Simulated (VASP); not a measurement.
# Al (P6_3/mmc) in VASP: notebook

The runs below take Al through elastic constants, single point, with PBE.

Program: VASP 6.6.1. These are calculated values, not measurements. Logs are shortened: lines on timing, memory, paths and dates and some standing lists are left out, and cuts for length are marked.

**1. The cell of the first run**

It takes space group P6_3/mmc (No. 194, hexagonal). Conventional cell: a = 2.812 Å, b = 2.812 Å, c = 4.867 Å, α = 90.00°, β = 90.00°, γ = 120.00°. Al (site symmetry -6m2) has 12 Al at 2.81 to 2.93 Å within 3.7 Å.

This isn't the form of Al at room conditions, which is fcc.

**2. Elastic constants, PBE**

Contents of INCAR:

```
SYSTEM = Al
PREC = Accurate
ENCUT = 500
EDIFF = 1E-8
ISMEAR = -1
SIGMA = 0.05
LREAL = .FALSE.
LASPH = .TRUE.
NELM = 120
ALGO = Normal
ISIF = 3
LWAVE = .FALSE.
LCHARG = .TRUE.
GGA = PE
NBANDS = 10
IBRION = 6
NFREE = 2
POTIM = 0.015
NSW = 1
GGA_COMPAT = .FALSE.
```

Contents of KPOINTS:

```
Automatic mesh
0
G
  8 8 5
  0 0 0
```

Contents of POSCAR:

```
Al
1.0
    2.8124553515      0.0000000000      0.0000000000
   -1.4062276757      2.4356577814      0.0000000000
    0.0000000000      0.0000000000      4.8668500000
Al
2
Direct
    0.3333333333      0.6666666667      0.2500000000
    0.6666666667      0.3333333333      0.7500000000
```

Potentials or basis: VASP PAW PBE potentials, release 64 (Al).

Command:

```bash
$ cat potpaw_PBE.64/Al/POTCAR > POTCAR
$ mpirun -np 1 vasp_std > vasp.out
```

OUTCAR:

```text
SYSTEM = Al
   PREC = Accurate
   ENCUT = 500
   EDIFF = 1E-8
   ISMEAR = -1
   LREAL = .FALSE.
   LASPH = .TRUE.
   NELM = 120
   ISIF = 3
   GGA = PE
   IBRION = 6
   NFREE = 2
   POTIM = 0.015
   NSW = 1

 ion  position               nearest neighbor table
   1  0.333  0.667  0.250-   2 2.93   2 2.93   2 2.93   2 2.93   2 2.93   2 2.93
   2  0.667  0.333  0.750-   1 2.93   1 2.93   1 2.93   1 2.93   1 2.93   1 2.93

  LATTYP: Found a hexagonal cell.
 ALAT       =     2.8124553515
 C/A-ratio  =     1.7304630267

  Lattice vectors:

 A1 = (   2.8124553515,   0.0000000000,   0.0000000000)
 A2 = (  -1.4062276757,   2.4356577814,   0.0000000000)
 A3 = (   0.0000000000,   0.0000000000,   4.8668500000)

Analysis of symmetry for initial positions (statically):
=====================================================================
 Subroutine PRICEL returns:
 Original cell was already a primitive cell.

 Routine SETGRP: Setting up the symmetry group for a
 hexagonal supercell.

 Subroutine GETGRP returns: Found 24 space group operations
 (whereof 12 operations were pure point group operations)
 out of a pool of 24 trial point group operations.

The static configuration has the point symmetry D_3d.
 The point group associated with its full space group is D_6h.

Analysis of symmetry for dynamics (positions and initial velocities):
=====================================================================
 Subroutine PRICEL returns:
 Original cell was already a primitive cell.

 Routine SETGRP: Setting up the symmetry group for a
 hexagonal supercell.

 Subroutine GETGRP returns: Found 24 space group operations
 (whereof 12 operations were pure point group operations)
 out of a pool of 24 trial point group operations.

The dynamic configuration has the point symmetry D_3d.
 The point group associated with its full space group is D_6h.

 Subroutine INISYM returns: Found 24 space group operations
 (whereof 12 operations are pure point group operations),
 and found     1 'primitive' translations

----------------------------------------------------------------------------------------

                                     Primitive cell

  volume of cell :      33.3388

  direct lattice vectors                    reciprocal lattice vectors
     2.812455352  0.000000000  0.000000000     0.355561200  0.205283355  0.000000000
    -1.406227676  2.435657781  0.000000000     0.000000000  0.410566709  0.000000000
     0.000000000  0.000000000  4.866850000     0.000000000  0.000000000  0.205471712

  length of vectors
     2.812455352  2.812455351  4.866850000     0.410566709  0.410566709  0.205471712

  position of ions in fractional coordinates (direct lattice)
     0.333333333  0.666666667  0.250000000
     0.666666667  0.333333333  0.750000000

  ion indices of the primitive-cell ions
   primitive index   ion index
                 1           1
                 2           2

----------------------------------------------------------------------------------------

 KPOINTS: Automatic mesh

Automatic generation of k-mesh.
 Grid dimensions read from file:
 generate k-points for:    8    8    5

 Generating k-lattice:

  Cartesian coordinates                     Fractional coordinates (reciprocal lattice)
     0.044445150  0.025660419  0.000000000     0.125000000  0.000000000  0.000000000
     0.000000000  0.051320839  0.000000000     0.000000000  0.125000000  0.000000000
     0.000000000  0.000000000  0.041094342     0.000000000  0.000000000  0.200000000

  Length of vectors
     0.051320839  0.051320839  0.041094342

  Shift w.r.t. Gamma in fractional coordinates (k-lattice)
     0.000000000  0.000000000  0.000000000

 Subroutine IBZKPT returns following result:
 ===========================================

 Found     30 irreducible k-points:

 Following reciprocal coordinates:
            Coordinates               Weight
  0.000000  0.000000  0.000000      1.000000
  0.125000 -0.000000  0.000000      6.000000
  0.250000 -0.000000  0.000000      6.000000
[... 63 lines left out ...]
  Thomas-Fermi vector in A             =   2.050021
   LORBIT       =      0    0 simple, 1 ext, 2 COOP (PROOUT), +10 PAW based schemes
   GGA     = PE    functional components
   LHFCALC =     F    Hartree Fock is set to
   AEXX    =    0.0000 exact exchange contribution
   IVDW    =     0    specifies the selected vdW correction
   LEPSILON=     F    determine dielectric tensor
   LRPA    =     F    only Hartree local field effects (RPA)
 finite differences with symmetry
 non-spin polarized calculation
  energy-cutoff  :      500.00
  volume of cell :       33.34
 maximum number of plane-waves:       857
 NGX is ok and might be reduce to    24
   NGX = 11   NGY = 11   NGZ = 17

--------------------------------------- Ionic step        1  -------------------------------------------

 number of electron       6.0000000 magnetization

 Free energy of the ion-electron system (eV)
  ---------------------------------------------------
  ext. energy  EPLUGINS =         0.00000000
  ---------------------------------------------------
  free energy    TOTEN  =        -7.39358301 eV

  energy without entropy =       -7.38389321  energy(sigma->0) =       -7.38873811

------------------------ aborting loop because EDIFF is reached ----------------------------------------

  FORCE on cell =-STRESS in cart. coord.  units (eV):
  Direction    XX          YY          ZZ          XY          YZ          ZX
  --------------------------------------------------------------------------------------
  -------------------------------------------------------------------------------------
  Total       -0.0116186     -0.0116186     -0.2578335     -0.0000000     -0.0000000      0.0000000
  in kB       -0.5583613     -0.5583613    -12.3908181     -0.0000000     -0.0000000      0.0000000
  external PRESSURE =      -4.5025135 kB  Pullay stress =       0.0000000 kB
[... 89 lines left out ...]
  FREE ENERGIE OF THE ION-ELECTRON SYSTEM (eV)
  ---------------------------------------------------
  free  energy   TOTEN  =        -7.3896907013 eV

  energy  without entropy=       -7.3788402096  energy(sigma->0) =       -7.38426546

[... ionic steps 4 to 14 ...]

--------------------------------------- Ionic step       15  -------------------------------------------

 number of electron       6.0000000 magnetization

------------------------ aborting loop because EDIFF is reached ----------------------------------------
[... 67 lines left out ...]
--------------------------------------- Ionic step       17  -------------------------------------------

 number of electron       6.0000000 magnetization

 Free energy of the ion-electron system (eV)
  ---------------------------------------------------
  ext. energy  EPLUGINS =         0.00000000
  ---------------------------------------------------
  free energy    TOTEN  =        -7.39309006 eV

  energy without entropy =       -7.38339244  energy(sigma->0) =       -7.38824125

 E-fermi :   7.8974     XC(G=0): -10.1601

 val. band max:        7.8693999682   @ k =   0.3750   0.2500   0.2000
 cond. band min:       7.9057668262   @ k =  -0.1250   0.3750   0.2000
 fundamental gap:      0.0363668579
 Fermi energy:         7.8974405775

 k-point     1 :       0.0000    0.0000    0.0000
  band No.  band energies     occupation
      1      -3.1763      2.00000
      2       2.8259      2.00000
      3       3.0632      2.00000
      4      19.0470      0.00000
      5      19.3236      0.00000
      6      19.3236      0.00000
      7      19.5512      0.00000
      8      19.5512      0.00000
      9      20.2685      0.00000
     10      22.6067      0.00000
[... 287 lines left out ...]
 k-point    24 :       0.3750   -0.0000    0.4000
  band No.  band energies     occupation
      1       1.2580      2.00000
      2       2.4613      2.00000
      3       7.2416      2.00000
      4       8.3872      0.00011
      5      11.9108      0.00000
      6      15.0049      0.00000
      7      15.3162      0.00000
      8      16.3867      0.00000
      9      16.6505      0.00000
     10      17.4298      0.00000

 [... further k-points ...]

------------------------ aborting loop because EDIFF is reached ----------------------------------------

  FORCE on cell =-STRESS in cart. coord.  units (eV):
  Direction    XX          YY          ZZ          XY          YZ          ZX
  --------------------------------------------------------------------------------------
  -------------------------------------------------------------------------------------
  Total       -0.0112878     -0.0112878     -0.2541030     -0.0000000      0.0000000      0.0000000
  in kB       -0.5424615     -0.5424615    -12.2115404     -0.0000000      0.0000000      0.0000000
  external PRESSURE =      -4.4321545 kB  Pullay stress =       0.0000000 kB
[... 17 lines left out ...]
  FREE ENERGIE OF THE ION-ELECTRON SYSTEM (eV)
  ---------------------------------------------------
  free  energy   TOTEN  =        -7.3930900644 eV

  energy  without entropy=       -7.3833924363  energy(sigma->0) =       -7.38824125

 INTERNAL STRAIN TENSORS FROM STRAINED CELLS
 ============================================

 INTERNAL STRAIN TENSOR FOR ION    1 for displacements in x,y,z  (eV/Angst):
          X           Y           Z          XY          YZ          ZX
  --------------------------------------------------------------------------------
  x     0.00000     0.00000    -0.00000    -0.03832     0.00000    -0.00000
  y     0.00620     0.00764     0.00000     0.00001     0.00001    -0.00002
  z     0.00000     0.00000     0.00000     0.00000     0.02140    -0.00000

 INTERNAL STRAIN TENSORS FROM DISPLACED ATOMS
 ============================================

 INTERNAL STRAIN TENSOR FOR ION    1 for displacements in x,y,z  (eV/Angst):
          X           Y           Z          XY          YZ          ZX
  --------------------------------------------------------------------------------
  x    -0.00000     0.00000     0.00000    -0.06737     0.00000     0.00000
  y    -0.06737     0.06737    -0.00000     0.00000     0.00000     0.00000
  z     0.00000    -0.00000     0.00000     0.00000     0.00000    -0.00000

 INTERNAL STRAIN TENSOR FOR ION    2 for displacements in x,y,z  (eV/Angst):
          X           Y           Z          XY          YZ          ZX
  --------------------------------------------------------------------------------
  x     0.00000    -0.00000     0.00000     0.06737     0.00000     0.00000
  y     0.06737    -0.06737     0.00000    -0.00000     0.00000     0.00000
  z    -0.00000     0.00000    -0.00000     0.00000     0.00000     0.00000

 Eigenvectors and eigenvalues of the dynamical matrix
 ----------------------------------------------------

   1 f  =    8.911779 THz    55.994356 2PiTHz  297.264935 cm-1    36.856138 meV
             X         Y         Z           dx          dy          dz
     -0.000000  1.623772  1.216713     0.000000    0.000000   -0.707107
      1.406228  0.811886  3.650138     0.000000    0.000000    0.707107
[... 16 lines left out ...]
   5 f  =    0.000000 THz     0.000000 2PiTHz    0.000000 cm-1     0.000000 meV
             X         Y         Z           dx          dy          dz
     -0.000000  1.623772  1.216713     0.000000   -0.000000    0.707107
      1.406228  0.811886  3.650138     0.000000    0.000000    0.707107

   6 f/i=    0.000000 THz     0.000000 2PiTHz    0.000002 cm-1     0.000000 meV
             X         Y         Z           dx          dy          dz
     -0.000000  1.623772  1.216713    -0.706884    0.017738    0.000000
      1.406228  0.811886  3.650138    -0.706884    0.017738    0.000000

--------------------------------------------------------------------------------------------------------

 ELASTIC MODULI CONTR FROM IONIC RELAXATION (kBar)
 Direction    XX          YY          ZZ          XY          YZ          ZX
 --------------------------------------------------------------------------------
 XX          -0.2771      0.2771     -0.0000     -0.0000      0.0000      0.0000
 YY           0.2771     -0.2771      0.0000     -0.0000      0.0000     -0.0000
 ZZ          -0.0000      0.0000     -0.0000      0.0000      0.0000      0.0000
 XY          -0.0000     -0.0000      0.0000     -0.2771      0.0000      0.0000
 YZ           0.0000      0.0000      0.0000      0.0000      0.0000      0.0000
 ZX           0.0000     -0.0000      0.0000      0.0000      0.0000     -0.0000
 --------------------------------------------------------------------------------

 TOTAL ELASTIC MODULI (kBar)
 Direction    XX          YY          ZZ          XY          YZ          ZX
 --------------------------------------------------------------------------------
 XX        1530.3841    490.8575    287.0105      0.0000     -0.0000      0.0000
 YY         490.8575   1530.3841    287.0105      0.0000      0.0000     -0.0000
 ZZ         287.0105    287.0105   1529.5607      0.0000      0.0000      0.0000
 XY           0.0000      0.0000      0.0000    519.7633      0.0000     -0.0000
 YZ          -0.0000      0.0000      0.0000     -0.0000   -716.1705     -0.0000
 ZX           0.0000     -0.0000      0.0000      0.0000     -0.0000   -716.1705
 --------------------------------------------------------------------------------
```

Wall time 4.5 min (1 thread of AMD EPYC 7R43 (Zen 3), shared host); peak memory 0.16 GiB.

What came out:

```
Voigt bulk modulus            : 74 GPa
Highest phonon frequency at Γ : 297 cm⁻¹
```

Phonon frequencies in cm⁻¹ (negative: imaginary):
| q point | frequencies |
| --- | --- |
| (0.000, 0.000, 0.000) | 0 0 0 126 126 297 |

Elastic tensor in Voigt notation (GPa, in the Cartesian axes of the cell as first typed):
```
153  49  28   0   0   0
 49 153  28   0   0   0
 28  28 152   0   0   0
  0   0   0 -72   0   0
  0   0   0   0 -72   0
  0   0   0   0   0  52
```

Clamped-ion elastic tensor (GPa):
```
153  49  28   0   0   0
 49 153  28   0   0   0
 28  28 152   0   0   0
  0   0   0 -72   0   0
  0   0   0   0 -72   0
  0   0   0   0   0  52
```

Note on the elastic constants: the pressures along x, y and z are −0.06, −0.06 and −1.2 GPa, from the first "in kB" line of OUTCAR. With IBRION = 6, VASP's tables follow a convention in which the nine constants of the upper-left block (C11, C12, …, C33) lack the cell's pressure, while stability, moduli and sound speeds follow from the slopes of stress against strain, which include it. So each of those nine had the mean of the pressures along its two axes added, and the others, such as C44, are unchanged. For a stress that isn't hydrostatic this is approximate, and the constants may still be off by about 1.2 GPa. The table in the OUTCAR excerpt is as VASP printed it.

Caveat: the elastic tensor has a negative eigenvalue, so either the cell is unstable as it stands or the mesh is too thin.

**3. Single point, PBE**

POSCAR is that of step 2.

Contents of INCAR.step1:

```
GGA = PE
ISMEAR = 1
SIGMA = 0.1
LWAVE = False
LCHARG = True
NBANDS = 19
PREC = Accurate
LASPH = True
LREAL = False
ALGO = Normal
EDIFF = 1E-6
NELM = 120
GGA_COMPAT = False
ENCUT = 280
```

Contents of KPOINTS.step1:

```
k-points
0
Gamma
  12 12 6
```

Contents of INCAR.step2:

```
GGA = PE
ISMEAR = -5
LWAVE = False
LCHARG = False
NBANDS = 19
PREC = Accurate
LASPH = True
LREAL = False
ALGO = Normal
EDIFF = 1E-6
NELM = 120
GGA_COMPAT = False
ENCUT = 280
NEDOS = 2001
LORBIT = 11
EMIN = -9.1045
EMAX = 15.8955
ICHARG = 11
```

Contents of KPOINTS.step2:

```
Automatic mesh
0
Gamma
  15 15 8
  0 0 0
```

Potentials or basis: VASP PAW PBE potentials, release 64 (Al).

Command:

```bash
$ cat potpaw_PBE.64/Al/POTCAR > POTCAR
$ cp INCAR.step1 INCAR
$ cp KPOINTS.step1 KPOINTS
$ mpirun -np 1 vasp_std > vasp.out
$ cp INCAR.step2 INCAR
$ cp KPOINTS.step2 KPOINTS
$ mpirun -np 1 vasp_std > vasp.out
```

It took 10 s on 1 thread of Intel Xeon 6975P-C (Granite Rapids), shared host; peak memory 0.13 GiB.

The run converged. Its results:

| Property | Result |
| --- | --- |
| Valence electrons inside the program's atomic spheres | Al 0.77 |
| Density of states at the Fermi level | 0.44 states/eV/atom |

Levels at points of the mesh, in eV from the Fermi level:
| k point | band 1 | band 2 | band 3 | band 4 | band 5 | band 6 | band 7 |
| --- | --- | --- | --- | --- | --- | --- | --- |
| (0.00, 0.00, 0.00) | -11.08 | -5.08 | -4.84 | 11.18 | 11.44 | 11.44 | 11.68 |
| (0.00, 0.00, 0.50) | -9.52 | -9.52 | 2.38 | 2.38 | 12.50 | 12.50 | 12.50 |

Caveat: the cutoff is under 1.25 times the usual one of these potentials, so pressure, stress and relaxed cells hold a basis-set (Pulay) error; tetrahedron occupations give inexact forces and stress in metals.

(Continued in part 2 of 2.)
